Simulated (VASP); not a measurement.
# As (Cmce) in VASP: single point with PBE

Aim: the single point of As with PBE.

Everything below comes from runs of VASP 6.6.1. Logs are shortened: lines on timing, memory, paths and dates and some standing lists are left out, and cuts for length are marked.

## (1) The cell of the first run

It takes space group Cmce (No. 64, orthorhombic). Conventional cell: a = 3.699 Å, b = 11.451 Å, c = 4.693 Å, α = 90.00°, β = 90.00°, γ = 90.00°. As (site symmetry m) has 3 As at 2.50 to 2.51 Å within 3.3 Å.

## (2) Single point, PBE

INCAR reads:

```
PREC = Accurate ; ENCUT = 520
EDIFF = 1E-6 ; ISMEAR = 0
SIGMA = 0.1 ; LREAL = F
LASPH = T ; NELM = 60
ALGO = Fast ; ISIF = 2
LWAVE = F ; LCHARG = T
GGA = PE ; LELF = T
LVHAR = T ; NBANDS = 18
```

KPOINTS reads:

```
regular mesh
0
Gamma
  12 12 10
```

POSCAR reads:

```
As
1.0
    1.8492719473     -5.7253207303      0.0000000000
    1.8492719473      5.7253207303      0.0000000000
    0.0000000000      0.0000000000      4.6934508392
As
4
Direct
    0.1055025517      0.8944974483      0.9305055292
    0.6055025517      0.3944974483      0.5694944708
    0.8944974483      0.1055025517      0.0694944708
    0.3944974483      0.6055025517      0.4305055292
```

Potentials or basis: VASP PAW PBE potentials, release 64 (As).

Started as:

```console
$ cat potpaw_PBE.64/As/POTCAR > POTCAR
$ mpirun -np 1 vasp_std > vasp.out
```

OUTCAR:

```text
PREC = Accurate
   ENCUT = 520
   EDIFF = 1E-6
   ISMEAR = 0
   LREAL = F
   LASPH = T
   NELM = 60
   ISIF = 2
   GGA = PE

 ion  position               nearest neighbor table
   1  0.106  0.894  0.931-   3 2.50   2 2.51   2 2.51
   2  0.606  0.394  0.569-   4 2.50   1 2.51   1 2.51
   3  0.894  0.106  0.069-   1 2.50   4 2.51   4 2.51
   4  0.394  0.606  0.431-   2 2.50   3 2.51   3 2.51

  LATTYP: Found a base centered orthorhombic cell.
 ALAT       =     3.6985438946
 B/A-ratio  =     3.0959863630
 C/A-ratio  =     1.2689996315

  Lattice vectors:

 A1 = (   1.8492719473,  -5.7253207303,   0.0000000000)
 A2 = (   1.8492719473,   5.7253207303,   0.0000000000)
 A3 = (   0.0000000000,   0.0000000000,   4.6934508392)

Analysis of symmetry for initial positions (statically):
=====================================================================
 Subroutine PRICEL returns:
 Original cell was already a primitive cell.

 Routine SETGRP: Setting up the symmetry group for a
 base centered orthorhombic supercell.

 Subroutine GETGRP returns: Found  8 space group operations
 (whereof  4 operations were pure point group operations)
 out of a pool of  8 trial point group operations.

The static configuration has the point symmetry C_2h.
 The point group associated with its full space group is D_2h.

Analysis of symmetry for dynamics (positions and initial velocities):
=====================================================================
 Subroutine PRICEL returns:
 Original cell was already a primitive cell.

 Routine SETGRP: Setting up the symmetry group for a
 base centered orthorhombic supercell.

 Subroutine GETGRP returns: Found  8 space group operations
 (whereof  4 operations were pure point group operations)
 out of a pool of  8 trial point group operations.

The dynamic configuration has the point symmetry C_2h.
 The point group associated with its full space group is D_2h.

 Subroutine INISYM returns: Found  8 space group operations
 (whereof  4 operations are pure point group operations),
 and found     1 'primitive' translations

----------------------------------------------------------------------------------------

                                     Primitive cell

  volume of cell :      99.3855

  direct lattice vectors                    reciprocal lattice vectors
     1.849271947 -5.725320730  0.000000000     0.270376675 -0.087331352  0.000000000
     1.849271947  5.725320730  0.000000000     0.270376675  0.087331352  0.000000000
     0.000000000  0.000000000  4.693450839     0.000000000  0.000000000  0.213062847

  length of vectors
     6.016569139  6.016569139  4.693450839     0.284130800  0.284130800  0.213062847

  position of ions in fractional coordinates (direct lattice)
     0.105502552  0.894497448  0.930505529
     0.605502552  0.394497448  0.569494471
     0.894497448  0.105502552  0.069494471
     0.394497448  0.605502552  0.430505529

  ion indices of the primitive-cell ions
   primitive index   ion index
                 1           1
                 2           2
                 3           3
                 4           4

----------------------------------------------------------------------------------------

 KPOINTS: regular mesh

Automatic generation of k-mesh.
 Grid dimensions read from file:
 generate k-points for:   12   12   10

 Generating k-lattice:

  Cartesian coordinates                     Fractional coordinates (reciprocal lattice)
     0.022531390 -0.007277613  0.000000000     0.083333333 -0.000000000  0.000000000
     0.022531390  0.007277613  0.000000000    -0.000000000  0.083333333  0.000000000
     0.000000000  0.000000000  0.021306285     0.000000000  0.000000000  0.100000000

  Length of vectors
     0.023677567  0.023677567  0.021306285

  Shift w.r.t. Gamma in fractional coordinates (k-lattice)
     0.000000000  0.000000000  0.000000000

 Subroutine IBZKPT returns following result:
 ===========================================

 Found    258 irreducible k-points:

 Following reciprocal coordinates:
            Coordinates               Weight
  0.000000  0.000000  0.000000      1.000000
  0.083333  0.000000  0.000000      4.000000
  0.166667  0.000000  0.000000      4.000000
  0.250000  0.000000  0.000000      4.000000
  0.333333  0.000000  0.000000      4.000000
  0.416667  0.000000  0.000000      4.000000
[... 16 lines left out ...]
  0.500000  0.166667  0.000000      4.000000
 -0.416667  0.166667  0.000000      4.000000
 [... further k-points ...]
   k-points           NKPTS =    258   k-points in BZ     NKDIM =    258   number of bands    NBANDS=     18
   number of dos      NEDOS =    301   number of ions     NIONS =      4
   total plane-waves  NPLWV =  82944
   dimension x,y,z NGX =    48 NGY =   48 NGZ =   36
   dimension x,y,z NGXF=    96 NGYF=   96 NGZF=   72
   ions per type =               4
   NGX,Y,Z   is equivalent  to a cutoff of  13.26, 13.26, 12.75 a.u.
   NGXF,Y,Z  is equivalent  to a cutoff of  26.53, 26.53, 25.50 a.u.
 SYSTEM =  unknown system
   PREC   = accura    normal or accurate (medium, high low for compatibility)
   ISTART =      0    job   : 0-new  1-cont  2-samecut
   ICHARG =      2    charge: 1-file 2-atom 10-const
   ISPIN  =      1    spin polarized calculation?
   LNONCOLLINEAR =      F non collinear calculations
   LSORBIT =      F    spin-orbit coupling
   LASPH  =      T    aspherical Exc in radial PAW
   ENCUT  =  520.0 eV  38.22 Ry    6.18 a.u.  11.19 11.19  8.73*2*pi/ulx,y,z
   NELM   =     60;   NELMIN=  2; NELMDL= -5     # of ELM steps
   EDIFF  = 0.1E-05   stopping-criterion for ELM
   LREAL  =      F    real-space projection
   EDIFFG = 0.1E-04   stopping-criterion for IOM
   NSW    =      0    number of steps for IOM
   IBRION =     -1    ionic relax: 0-MD 1-quasi-New 2-CG
   NFREE  =      0    steps in history (QN), initial steepest desc. (CG)
   ISIF   =      2    stress and relaxation
   ISYM   =      2    0-nonsym 1-usesym 2-fastsym
   POTIM  = 0.5000    time-step for ionic-motion
   TEBEG  =    0.0;   TEEND  =   0.0 temperature during run
   PSTRESS=    0.0 pullay stress
   NELECT =      20.0000    total number of electrons
   NUPDOWN=      -1.0000    fix difference up-down
   EMIN   =  10.00;   EMAX   =-10.00  energy-range for DOS
   EFERMI =   0.00;   METHOD = LEGACY
   ISMEAR =     0;   SIGMA  =   0.10  broadening in eV -4-tet -1-fermi 0-gaus
   EFERMI_NEDOS =   21; number of points for ismear=-14 and -15
   IALGO  =     68    algorithm
   IMIX   =      4    mixing-type and parameters
     AMIX     =   0.40;   BMIX     =  1.00
     AMIX_MAG =   1.60;   BMIX_MAG =  1.00
  volume/ion in A,a.u.               =      24.85       167.67
  Fermi-wavevector in a.u.,A,eV,Ry     =   0.959350  1.812909 12.522162  0.920353
  Thomas-Fermi vector in A             =   2.088539
   LORBIT       =      0    0 simple, 1 ext, 2 COOP (PROOUT), +10 PAW based schemes
   GGA     = PE    functional components
   LHFCALC =     F    Hartree Fock is set to
   AEXX    =    0.0000 exact exchange contribution
   IVDW    =     0    specifies the selected vdW correction
   LEPSILON=     F    determine dielectric tensor
   LRPA    =     F    only Hartree local field effects (RPA)
 non-spin polarized calculation
 RMM-DIIS sequential band-by-band and
 Gauss-broadening in eV      SIGMA  =   0.10
  energy-cutoff  :      520.00
  volume of cell :       99.39
 maximum number of plane-waves:      2696
 NGX is ok and might be reduce to    48

 number of electron      19.9999997 magnetization

 Free energy of the ion-electron system (eV)
  ---------------------------------------------------
  ext. energy  EPLUGINS =         0.00000000
  ---------------------------------------------------
  free energy    TOTEN  =       -18.61217380 eV

  energy without entropy =      -18.61189893  energy(sigma->0) =      -18.61203637

 E-fermi :   3.9257     XC(G=0):  -9.2395

 val. band max:        3.9183455018   @ k =   0.5000   0.5000   0.0000
 cond. band min:       4.0115439040   @ k =   0.5000   0.4167   0.0000
 fundamental gap:      0.0931984022
 Fermi energy:         3.9256843920

 k-point     1 :       0.0000    0.0000    0.0000
  band No.  band energies     occupation
      1     -10.4729      2.00000
      2      -8.0665      2.00000
      3      -5.6126      2.00000
      4      -2.4022      2.00000
      5      -1.6300      2.00000
      6       0.0156      2.00000
[... 10 lines left out ...]
     17      11.1763      0.00000
     18      11.3148      0.00000

 k-point     2 :       0.0833    0.0000    0.0000
  band No.  band energies     occupation
      1     -10.4043      2.00000
      2      -8.0058      2.00000
      3      -5.6773      2.00000
      4      -2.5528      2.00000
      5      -1.5564      2.00000
      6       0.0782      2.00000
[... 10 lines left out ...]
     17      10.5564      0.00000
     18      11.1087      0.00000

 k-point     3 :       0.1667    0.0000    0.0000
  band No.  band energies     occupation
      1     -10.1997      2.00000
      2      -7.8239      2.00000
      3      -5.8896      2.00000
      4      -2.9922      2.00000
      5      -1.3390      2.00000
      6       0.1667      2.00000
[... 10 lines left out ...]
     17       9.6851      0.00000
     18      10.9323      0.00000

 k-point     4 :       0.2500    0.0000    0.0000
  band No.  band energies     occupation
      1      -9.8637      2.00000
      2      -7.5216      2.00000
      3      -6.2797      2.00000
      4      -3.6543      2.00000
      5      -0.9908      2.00000
      6      -0.1936      2.00000
[... 10 lines left out ...]
     17       9.9813      0.00000
     18      10.8492      0.00000

 k-point     5 :       0.3333    0.0000    0.0000
  band No.  band energies     occupation
      1      -9.4050      2.00000
      2      -7.1011      2.00000
      3      -6.8388      2.00000
      4      -4.4245      2.00000
      5      -0.5456      2.00000
      6      -0.2796      2.00000
[... 10 lines left out ...]
     17      10.9196      0.00000
     18      10.9942      0.00000

 k-point     6 :       0.4167    0.0000    0.0000
  band No.  band energies     occupation
      1      -8.8389      2.00000
      2      -7.5028      2.00000
      3      -6.5670      2.00000
      4      -5.2030      2.00000
      5      -0.1333      2.00000
      6      -0.1072      2.00000
[... 10 lines left out ...]
     17      11.0942      0.00000
     18      11.1068      0.00000

 k-point     7 :       0.5000    0.0000    0.0000
  band No.  band energies     occupation
      1      -8.1908      2.00000
      2      -8.1908      2.00000
      3      -5.9284      2.00000
      4      -5.9284      2.00000
      5       0.0462      2.00000
      6       0.0462      2.00000
[... 10 lines left out ...]
     17      11.1629      0.00000
     18      11.1629      0.00000

 k-point     8 :       0.0833    0.0833    0.0000
  band No.  band energies     occupation
      1     -10.2117      2.00000
      2      -7.7932      2.00000
      3      -5.8924      2.00000
      4      -2.9840      2.00000
      5      -1.3886      2.00000
      6       0.1713      2.00000
[... 10 lines left out ...]
     17       9.6654      0.00000
     18      11.4828      0.00000
[... 229 lines left out ...]
     17      10.8090      0.00000
     18      12.0003      0.00000

 k-point    20 :       0.2500    0.1667    0.0000
  band No.  band energies     occupation
      1      -8.8977      2.00000
      2      -7.4540      2.00000
      3      -6.4152      2.00000
      4      -5.3251      2.00000
      5      -0.3430      2.00000
      6      -0.1162      2.00000
[... 10 lines left out ...]
     17      10.7476      0.00000
     18      11.7868      0.00000

 k-point    21 :       0.3333    0.1667    0.0000
  band No.  band energies     occupation
      1      -8.2568      2.00000
      2      -8.1169      2.00000
      3      -6.1025      2.00000
      4      -5.7547      2.00000
      5      -0.1215      2.00000
      6       0.1620      2.00000
[... 10 lines left out ...]
     17      10.9844      0.00000
     18      11.3353      0.00000

 k-point    22 :       0.4167    0.1667    0.0000
  band No.  band energies     occupation
      1      -8.7481      2.00000
      2      -7.5638      2.00000
      3      -6.7761      2.00000
      4      -5.0349      2.00000
      5      -0.1988      2.00000
      6       0.2272      2.00000
[... 10 lines left out ...]
     17      11.0810      0.00000
     18      11.4374      0.00000

 k-point    23 :       0.5000    0.1667    0.0000
  band No.  band energies     occupation
      1      -9.3076      2.00000
      2      -7.3256      2.00000
      3      -6.8798      2.00000
      4      -4.2987      2.00000
      5      -0.3109      2.00000
      6      -0.1241      2.00000
[... 10 lines left out ...]
     17      11.0320      0.00000
     18      11.0937      0.00000

 k-point    24 :      -0.4167    0.1667    0.0000
  band No.  band energies     occupation
      1      -9.7691      2.00000
      2      -7.7422      2.00000
      3      -6.2894      2.00000
      4      -3.6101      2.00000
      5      -0.5902      2.00000
      6      -0.2271      2.00000
[... 10 lines left out ...]
     17       9.9208      0.00000
     18      10.5075      0.00000

 [... further k-points ...]

------------------------ aborting loop because EDIFF is reached ----------------------------------------

  FORCE on cell =-STRESS in cart. coord.  units (eV):
  Direction    XX          YY          ZZ          XY          YZ          ZX
  --------------------------------------------------------------------------------------
  -------------------------------------------------------------------------------------
  Total        0.1562225      0.1615767      0.1640995      0.0000000      0.0000000      0.0000000
  in kB        2.5184389      2.6047519      2.6454228      0.0000000      0.0000000      0.0000000
  external PRESSURE =       2.5895379 kB  Pullay stress =       0.0000000 kB

 VOLUME and BASIS-vectors are now :
 -----------------------------------------------------------------------------
  energy-cutoff  :      520.00
  volume of cell :       99.39
      direct lattice vectors                 reciprocal lattice vectors
     1.849271947 -5.725320730  0.000000000     0.270376675 -0.087331352  0.000000000
     1.849271947  5.725320730  0.000000000     0.270376675  0.087331352  0.000000000
     0.000000000  0.000000000  4.693450839     0.000000000  0.000000000  0.213062847

 POSITION                                       TOTAL-FORCE (eV/Angst)
 -----------------------------------------------------------------------------------
      1.84927      4.51725      4.36728         0.000000     -0.036399      0.039229
      1.84927     -1.20807      2.67289         0.000000     -0.036399     -0.039229
      1.84927     -4.51725      0.32617         0.000000      0.036399     -0.039229
      1.84927      1.20807      2.02056         0.000000      0.036399      0.039229
 -----------------------------------------------------------------------------------
    total drift:                                0.000000      0.000000     -0.000000

  FREE ENERGIE OF THE ION-ELECTRON SYSTEM (eV)
  ---------------------------------------------------
  free  energy   TOTEN  =       -18.6121738044 eV

  energy  without entropy=      -18.6118989344  energy(sigma->0) =      -18.61203637
```

It took 17 min on 1 thread of Oxide Virtual Turin-like, shared host; peak memory 0.49 GiB.

Results:

| Item | Value |
| --- | --- |
| Free energy | -18.6122 eV |
| Pressure | 0.3 GPa |
| Largest force | 0.054 eV/Å |

Forces on the atoms (eV/Å):
```
As   0.000 -0.036  0.039
As   0.000 -0.036 -0.039
As   0.000  0.036 -0.039
As   0.000  0.036  0.039
```
